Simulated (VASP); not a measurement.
# TaTi5N6 (P4/mmm) in VASP: relaxation of cell and atoms with PBE

Aim: the relaxation of cell and atoms of TaTi5N6 with PBE.

Program: VASP 6.6.1. These are calculated values, not measurements. Logs are shortened: lines on timing, memory, paths and dates and some standing lists are left out, and cuts for length are marked.

### Step 1. The cell of the first run

It takes space group P4/mmm (No. 123, tetragonal). Conventional cell: a = 3.031 Å, b = 3.031 Å, c = 12.820 Å, α = 90.00°, β = 90.00°, γ = 90.00°. Ti (site symmetry 4/mmm) has 6 N at 2.11 to 2.14 Å within 2.8 Å. Within 2.8 Å of Ti (site symmetry 4mm) lie 6 N at 2.11 to 2.14 Å. Ti (site symmetry 4mm) has 6 N at 2.08 to 2.22 Å within 2.8 Å. Ta (site symmetry 4/mmm) has 6 N at 2.14 to 2.18 Å within 2.8 Å. Within 2.8 Å of N (site symmetry 4mm) lie 6 Ti at 2.08 to 2.14 Å. N (site symmetry 4mm) has 5 Ti at 2.12 to 2.14 Å and 1 Ta at 2.18 Å within 2.8 Å. N (site symmetry 4/mmm) has 4 Ta at 2.14 Å and 2 Ti at 2.22 Å within 2.8 Å. N (site symmetry 4/mmm) has 6 Ti at 2.11 to 2.14 Å within 2.8 Å.

### Step 2. Relaxation of cell and atoms, PBE

INCAR

```
PREC = Accurate ; ENCUT = 600
EDIFF = 1E-7 ; ISMEAR = 0
SIGMA = 0.1 ; LREAL = F
LASPH = T ; NELM = 120
ALGO = Normal ; ISIF = 3
LWAVE = F ; LCHARG = F
GGA = PE ; IBRION = 2
NSW = 100 ; EDIFFG = -0.01
GGA_COMPAT = F ; NELMIN = 4
KPAR = 4
```

KPOINTS

```
regular mesh
0
Gamma
  12 12 4
```

POSCAR

```
TaTi5N6
1.0
    3.0305567828      0.0000000000      0.0000000000
    0.0000000000      3.0305567828      0.0000000000
    0.0000000000      0.0000000000     12.8203399991
Ti Ta N
5 1 6
Direct
    0.0000000000      0.0000000000      0.0000000000
    0.5000000000      0.5000000000      0.1647546578
    0.0000000000      0.0000000000      0.3266503828
    0.0000000000      0.0000000000      0.6733496172
    0.5000000000      0.5000000000      0.8352453422
    0.5000000000      0.5000000000      0.5000000000
    0.0000000000      0.0000000000      0.1644418543
    0.5000000000      0.5000000000      0.3301313687
    0.0000000000      0.0000000000      0.5000000000
    0.5000000000      0.5000000000      0.6698686313
    0.0000000000      0.0000000000      0.8355581457
    0.5000000000      0.5000000000      0.0000000000
```

Potentials or basis: VASP PAW PBE potentials, release 64 (Ti_sv, Ta_pv, N).

On the command line:

```sh
cat potpaw_PBE.64/Ti_sv/POTCAR potpaw_PBE.64/Ta_pv/POTCAR potpaw_PBE.64/N/POTCAR > POTCAR
mpirun -np 4 vasp_std > vasp.out
```

OUTCAR:

```text
PREC = Accurate
   ENCUT = 600
   EDIFF = 1E-7
   ISMEAR = 0
   LREAL = F
   LASPH = T
   NELM = 120
   ISIF = 3
   GGA = PE
   IBRION = 2
   NSW = 100
   EDIFFG = -0.01
   NELMIN = 4

 ion  position               nearest neighbor table
   1  0.000  0.000  0.000-   7 2.11  11 2.11  12 2.14  12 2.14  12 2.14  12 2.14
   2  0.500  0.500  0.165-  12 2.11   8 2.12   7 2.14   7 2.14   7 2.14   7 2.14
   3  0.000  0.000  0.327-   7 2.08   8 2.14   8 2.14   8 2.14   8 2.14   9 2.22   6 3.09   6 3.09
                             6 3.09   6 3.09
   4  0.000  0.000  0.673-  11 2.08  10 2.14  10 2.14  10 2.14  10 2.14   9 2.22   6 3.09   6 3.09
                             6 3.09   6 3.09
   5  0.500  0.500  0.835-  12 2.11  10 2.12  11 2.14  11 2.14  11 2.14  11 2.14
   6  0.500  0.500  0.500-   9 2.14   9 2.14   9 2.14   9 2.14  10 2.18   8 2.18   4 3.09   4 3.09
                             3 3.09   4 3.09   3 3.09   3 3.09   4 3.09   3 3.09
   7  0.000  0.000  0.164-   3 2.08   1 2.11   2 2.14   2 2.14   2 2.14   2 2.14
   8  0.500  0.500  0.330-   2 2.12   3 2.14   3 2.14   3 2.14   3 2.14   6 2.18
   9  0.000  0.000  0.500-   6 2.14   6 2.14   6 2.14   6 2.14   3 2.22   4 2.22
  10  0.500  0.500  0.670-   5 2.12   4 2.14   4 2.14   4 2.14   4 2.14   6 2.18
  11  0.000  0.000  0.836-   4 2.08   1 2.11   5 2.14   5 2.14   5 2.14   5 2.14
  12  0.500  0.500  0.000-   2 2.11   5 2.11   1 2.14   1 2.14   1 2.14   1 2.14

  LATTYP: Found a simple tetragonal cell.
 ALAT       =     3.0305567828
 C/A-ratio  =     4.2303579566

  Lattice vectors:

 A1 = (   3.0305567828,   0.0000000000,   0.0000000000)
 A2 = (   0.0000000000,   3.0305567828,   0.0000000000)
 A3 = (   0.0000000000,   0.0000000000,  12.8203399991)

Analysis of symmetry for initial positions (statically):
=====================================================================
 Subroutine PRICEL returns:
 Original cell was already a primitive cell.

 Routine SETGRP: Setting up the symmetry group for a
 simple tetragonal supercell.

 Subroutine GETGRP returns: Found 16 space group operations
 (whereof 16 operations were pure point group operations)
 out of a pool of 16 trial point group operations.

The static configuration has the point symmetry D_4h.

Analysis of symmetry for dynamics (positions and initial velocities):
=====================================================================
 Subroutine PRICEL returns:
 Original cell was already a primitive cell.

 Routine SETGRP: Setting up the symmetry group for a
 simple tetragonal supercell.

 Subroutine GETGRP returns: Found 16 space group operations
 (whereof 16 operations were pure point group operations)
 out of a pool of 16 trial point group operations.

[... 141 lines left out ...]
  volume/ion in A,a.u.               =       9.81        66.22
  Fermi-wavevector in a.u.,A,eV,Ry     =   1.555490  2.939449 32.919955  2.419548
  Thomas-Fermi vector in A             =   2.659423
   LORBIT       =      0    0 simple, 1 ext, 2 COOP (PROOUT), +10 PAW based schemes
   GGA     = PE    functional components
   LHFCALC =     F    Hartree Fock is set to
   AEXX    =    0.0000 exact exchange contribution
   IVDW    =     0    specifies the selected vdW correction
   LEPSILON=     F    determine dielectric tensor
   LRPA    =     F    only Hartree local field effects (RPA)
 conjugate gradient relaxation of ions
 non-spin polarized calculation
 Gauss-broadening in eV      SIGMA  =   0.10
  energy-cutoff  :      600.00
  volume of cell :      117.75
 maximum number of plane-waves:      3966
   NGX = 13   NGY = 13   NGZ = 51

--------------------------------------- Ionic step        1  -------------------------------------------

 number of electron     101.0000016 magnetization

 Free energy of the ion-electron system (eV)
  ---------------------------------------------------
  ext. energy  EPLUGINS =         0.00000000
  ---------------------------------------------------
  free energy    TOTEN  =      -120.18307614 eV

  energy without entropy =     -120.16019735  energy(sigma->0) =     -120.17163674

------------------------ aborting loop because EDIFF is reached ----------------------------------------

  FORCE on cell =-STRESS in cart. coord.  units (eV):
  Direction    XX          YY          ZZ          XY          YZ          ZX
  --------------------------------------------------------------------------------------
  -------------------------------------------------------------------------------------
  Total        0.4342395      0.4342395      0.0659160      0.0000000     -0.0000000      0.0000000
  in kB        5.9087488      5.9087488      0.8969265      0.0000000     -0.0000000      0.0000000
  external PRESSURE =       4.2381414 kB  Pullay stress =       0.0000000 kB
[... 119 lines left out ...]
  FREE ENERGIE OF THE ION-ELECTRON SYSTEM (eV)
  ---------------------------------------------------
  free  energy   TOTEN  =      -120.1835989294 eV

  energy  without entropy=     -120.1606425276  energy(sigma->0) =     -120.17212073

[... ionic steps 4 to 7 ...]

--------------------------------------- Ionic step        8  -------------------------------------------

 number of electron     101.0000019 magnetization

------------------------ aborting loop because EDIFF is reached ----------------------------------------
[... 87 lines left out ...]
--------------------------------------- Ionic step       10  -------------------------------------------

 number of electron     101.0000019 magnetization

 Free energy of the ion-electron system (eV)
  ---------------------------------------------------
  ext. energy  EPLUGINS =         0.00000000
  ---------------------------------------------------
  free energy    TOTEN  =      -120.18388886 eV

  energy without entropy =     -120.16095461  energy(sigma->0) =     -120.17242174

 E-fermi :  10.9931     XC(G=0): -13.0317

 val. band max:       10.9896464745   @ k =   0.3333   0.0000   0.0000
 cond. band min:      10.9956166168   @ k =   0.5000   0.1667   0.2500
 fundamental gap:      0.0059701424
 Fermi energy:        10.9930552439

 k-point     1 :       0.0000    0.0000    0.0000
  band No.  band energies     occupation
      1     -46.9072      2.00000
      2     -46.8778      2.00000
      3     -46.8607      2.00000
      4     -46.8065      2.00000
      5     -46.7910      2.00000
      6     -25.0443      2.00000
[... 1501 lines left out ...]
     59      12.9765      0.00000
     60      13.1088      0.00000

 [... further k-points ...]
[... 5 lines left out ...]
  --------------------------------------------------------------------------------------
  -------------------------------------------------------------------------------------
  Total        0.0143730      0.0143730      0.0040349      0.0000000     -0.0000000      0.0000000
  in kB        0.1952932      0.1952932      0.0548242      0.0000000     -0.0000000      0.0000000
  external PRESSURE =       0.1484702 kB  Pullay stress =       0.0000000 kB
[... 27 lines left out ...]
  FREE ENERGIE OF THE ION-ELECTRON SYSTEM (eV)
  ---------------------------------------------------
  free  energy   TOTEN  =      -120.1838888610 eV

  energy  without entropy=     -120.1609546111  energy(sigma->0) =     -120.17242174

 reached required accuracy - stopping structural energy minimisation
```

Run time: 41 min. Hardware: 4 MPI ranks of Oxide Virtual Turin-like, shared host; peak memory 0.64 GiB.

Results:

| Quantity | Value |
| --- | --- |
| Free energy | -120.1839 eV |
| Relaxed volume | 9.83 Å³/atom |
| Relaxed cell | a = 3.033 Å, b = 3.033 Å, c = 12.818 Å, α = 90.00°, β = 90.00°, γ = 90.00° |
| Space group after relaxing (to 0.1 Å) | P4/mmm (No. 123) |
| Energy gained by relaxing | 0.1 meV/atom |
| Ionic steps | 10 |
| Pressure after relaxing | 0.0 GPa |
| Largest force after relaxing | 0.003 eV/Å |
| Band gap on the k mesh | zero (an odd number of electrons rules out a gap without spin polarisation) |

Forces on the atoms (eV/Å):
```
Ti   0.000  0.000  0.000
Ti   0.000  0.000 -0.001
Ti   0.000  0.000  0.001
Ti   0.000  0.000 -0.001
Ti   0.000  0.000  0.001
Ta   0.000  0.000  0.000
N    0.000  0.000  0.003
N    0.000  0.000 -0.001
N    0.000  0.000  0.000
N    0.000  0.000  0.001
N    0.000  0.000 -0.003
N    0.000  0.000  0.000
```

Step by step:
| step | energy change (eV) | largest force (eV/Å) | pressure (GPa) | volume (Å³) |
| --- | --- | --- | --- | --- |
| 1 | 0.0000 | 0.0430 | 0.42 | 117.75 |
| 2 | -0.0001 | 0.0239 | -0.64 | 118.19 |
| 3 | -0.0005 | 0.0304 | -0.13 | 117.97 |
| 4 | -0.0007 | 0.0197 | 0.01 | 117.91 |
| 5 | -0.0007 | 0.0179 | 0.05 | 117.90 |
| 6 | -0.0008 | 0.0153 | 0.00 | 117.92 |
| 7 | -0.0008 | 0.0156 | -0.01 | 117.93 |
| 8 | -0.0008 | 0.0164 | -0.02 | 117.93 |
| 9 | -0.0008 | 0.0159 | -0.02 | 117.93 |
| 10 | -0.0008 | 0.0035 | 0.01 | 117.92 |

Final structure:
```yaml
crystal:
  lattice:
    - [3.03297, 0.00000, 0.00000]
    - [0.00000, 3.03297, 0.00000]
    - [0.00000, 0.00000, 12.81842]
  atoms:
    - { symbol: Ti, position: [0.00000, 0.00000, 0.00000] }
    - { symbol: Ti, position: [0.50000, 0.50000, 0.16513] }
    - { symbol: Ti, position: [0.00000, 0.00000, 0.32694] }
    - { symbol: Ti, position: [0.00000, 0.00000, 0.67306] }
    - { symbol: Ti, position: [0.50000, 0.50000, 0.83487] }
    - { symbol: Ta, position: [0.50000, 0.50000, 0.50000] }
    - { symbol: N, position: [0.00000, 0.00000, 0.16442] }
    - { symbol: N, position: [0.50000, 0.50000, 0.33045] }
    - { symbol: N, position: [0.00000, 0.00000, 0.50000] }
    - { symbol: N, position: [0.50000, 0.50000, 0.66955] }
    - { symbol: N, position: [0.00000, 0.00000, 0.83558] }
    - { symbol: N, position: [0.50000, 0.50000, 0.00000] }
```

Caveat: spin-orbit coupling is left out, which moves the levels of the heavy elements; an odd number of electrons without spin polarisation forces a metal; a magnetic or distorted state may lie lower.
